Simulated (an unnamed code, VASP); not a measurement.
# One calculation of WS2F, two programs

INCAR

```
SYSTEM = WS2F
PREC = Accurate
ENCUT = 520
EDIFF = 1E-7
ISMEAR = 0
SIGMA = 0.1
LREAL = .False.
LASPH = .True.
NELM = 100
ALGO = Normal
ISIF = 2
LWAVE = .False.
LCHARG = .False.
GGA = PE
NBANDS = 24
```

The input KPOINTS:

```
Automatic mesh
0
Gamma
  6 6 4
  0 0 0
```

POSCAR

```
WS2F
1.0
    4.0542472300      0.0000000000      0.0000000000
   -2.0271236100      3.5110810900      0.0000000000
    0.0000000000      0.0000000000      6.2574231600
W S F
1 2 1
Direct
    0.0000000000      0.0000000000      0.5000000000
    0.0000000000      0.0000000000      0.8084926200
    0.0000000000      0.0000000000      0.1915073800
    0.0000000000      0.0000000000      0.0000000000
```

Input for the unnamed code:

```yaml
crystal:
  lattice:
    - [4.05424723, 0.0, 0.0]
    - [-2.02712361, 3.51108109, 0.0]
    - [0.0, 0.0, 6.25742316]
  atoms:
    - { symbol: W, position: [0.0, 0.0, 0.5] }
    - { symbol: S, position: [0.0, 0.0, 0.80849262] }
    - { symbol: S, position: [0.0, 0.0, 0.19150738] }
    - { symbol: F, position: [0.0, 0.0, 0.0] }
basis:
  ecutwfc: 420
kpoints:
  mp_grid: { grid: [6, 6, 4] }
hamiltonian:
  xc: pbe
scf:
  occupations: { method: gaussian, width: 0.1 }
  lower_state_search: "off"
output:
  forces: true
  stress: true
  eigenvalues: true
```

Alike in both runs: task single point; functional PBE; k mesh 6 × 6 × 4; occupations gaussian, width 0.1 eV; no spin polarisation.

|  | VASP | unnamed code |
| --- | --- | --- |
| version | VASP 6.6.1 | unnamed code |
| potentials or method | VASP PAW PBE potentials, release 64 (W_sv, S, F) | scalar-relativistic, plane waves, PAW |
| plane-wave cutoff (eV) | 520 | 420 |
| valence electrons in the cell | 33 | 33 |

```tsv
	VASP	unnamed code	unnamed code less VASP
gap on the k mesh at the Fermi level (eV)	none	none	-
rms of the force components (eV/Å)	14.796	18.191	+3.3947
```

Atom by atom the forces differ by 3.395 eV/Å (rms over components). A gap of «none» marks a metal or a gap that the smearing closes. The functional is the same, so the differences come from potentials, cutoffs and numerics.

Spin-orbit coupling is off throughout.

Cost of the runs:

- unnamed code: 1.6 s of wall time on 1 thread of an Intel Xeon 6975P-C (Granite Rapids), started by `dft run input.yaml --threads 1 --pin off --max-ram 2048MiB --backend cpu --events-out ev --progress --plain --runs-dir out`.

Each time is that of a single run on a shared host, so it is rough. A run may also have computed things that aren't shown. The unnamed code was a development build.
